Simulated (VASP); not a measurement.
Set up this calculation in VASP 6.6.1, as the native input.

* Task: single point
* Functional: LDA
* Potentials or basis: VASP PAW LDA potentials, release 64 (P, Sb, B)
* Cutoff: 500 eV
* k mesh: 4 × 4 × 4
* Occupations: gaussian, width 0.01 eV
* Spin: no spin polarisation
* Dipole correction: no
* Further INCAR settings: ALGO = Normal; EDIFF = 1e-06; NBANDS = 16

The structure of B2SbP lies in POSCAR:

```
B2SbP
1.0
    1.7340726550      1.0011673142      5.6870624058
   -1.7340726550      1.0011673142      5.6870624058
    0.0000000000     -2.0023346283      5.6870624058
P Sb B
1 1 2
Direct
    0.0022211913      0.0022211913      0.0022211913
    0.4991154555      0.4991154555      0.4991154555
    0.6331683187      0.6331683187      0.6331683187
    0.1154950345      0.1154950345      0.1154950345
```

One way to write it, as run:

INCAR

```
ALGO = Normal ; EDIFF = 1E-6
ENCUT = 500 ; GGA = CA
GGA_COMPAT = F ; ISIF = 2
ISMEAR = 0 ; LASPH = T
LCHARG = F ; LREAL = F
LWAVE = F ; NBANDS = 16
NELM = 120 ; PREC = Accurate
SIGMA = 0.01
```

KPOINTS

```
k-points
0
Gamma
  4 4 4
```

Potentials or basis: VASP PAW LDA potentials, release 64 (P, Sb, B).

Command:

```bash
$ cat potpaw_LDA.64/P/POTCAR potpaw_LDA.64/Sb/POTCAR potpaw_LDA.64/B/POTCAR > POTCAR
$ mpirun -np 1 vasp_std > vasp.out
```

Results of the run:

| Quantity | Value |
| --- | --- |
| Pressure | -3.6 GPa |
| Largest force | 0.141 eV/Å |
| Band gap on the k mesh | 0.45 eV (least direct gap 1.55 eV) |

Caveat: the k points lie up to 0.53 Å⁻¹ apart; semilocal functionals underestimate gaps, and a narrow one can read as zero; spin-orbit coupling is left out, which moves the levels of the heavy elements.

It took 39 s on 1 thread of Intel Xeon 8259CL (shared host), peak memory 0.26 GiB.
